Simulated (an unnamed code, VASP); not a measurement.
# Two plane-wave programs on Zn

```
CELL_PARAMETERS angstrom
2.60297 0.00000 0.00000
-1.30148 2.25423 0.00000
0.00000 0.00000 4.84336
ATOMIC_POSITIONS crystal
Zn 0.33333 0.66667 0.25000
Zn 0.66667 0.33333 0.75000
```

Alike in both runs: functional PBEsol; k mesh 18 × 18 × 8; occupations fermi-dirac, width 0.15 eV; no spin polarisation.

The unnamed code relaxed the structure, and its values are those at the end. VASP's run is a single point on that final structure, the one shown.

```csv
,VASP,unnamed code
version,VASP 6.6.1,unnamed code
potentials or method,"VASP PAW PBE potentials, release 64 (Zn)","scalar-relativistic, plane waves, PAW"
plane-wave cutoff (eV),520,420
valence electrons in the cell,24,24
```

```csv
,VASP,unnamed code,unnamed code less VASP
gap on the k mesh at the Fermi level (eV),none,none,-
pressure (GPa),0.5,0.0,-0.47
```

VASP's potentials were made for PBE, not for PBEsol. A gap of «none» marks a metal or a gap that the smearing closes.

Run times:

- unnamed code: 33 s of wall time on 2 threads of an Arm Neoverse N1, started by `dft run input.yaml --threads 2 --pin off --max-ram 5120MiB --backend cpu --events-out ev --progress --plain --runs-dir out`.

Each time is that of a single run on a shared host, so it is rough. The unnamed code's time covers its whole relaxation, of 8 steps. The unnamed code was a development build.
